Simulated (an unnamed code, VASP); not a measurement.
# Sc in VASP and in the unnamed code

```
Sc
1.0
     3.35413    0.00000    0.00000
    -1.67706    2.90476    0.00000
     0.00000    0.00000    5.12657
Sc
2
Direct
  0.33333 0.66667 0.25000
  0.66667 0.33333 0.75000
```

Alike in both runs: task single point; functional PBEsol; k mesh 18 × 18 × 10; occupations gaussian, width 0.15 eV; no spin polarisation.

|  | VASP | unnamed code |
| --- | --- | --- |
| version | VASP 6.6.1 | unnamed code |
| potentials or method | VASP PAW PBE potentials, release 64 (Sc_sv) | scalar-relativistic, plane waves, PAW |
| plane-wave cutoff (eV) | 520 | 420 |
| valence electrons in the cell | 22 | 22 |

```tsv
	VASP	unnamed code	unnamed code less VASP
gap on the k mesh at the Fermi level (eV)	none	none	-
pressure (GPa)	-2.9	-2.8	+0.06
traceless stress, the component that is largest in VASP (GPa)	0.86	0.86	0.000
```

VASP's potentials were made for PBE, not for PBEsol. A gap of «none» marks a metal or a gap that the smearing closes. With one functional, cell and mesh, what is left measures potentials, basis and numerics.
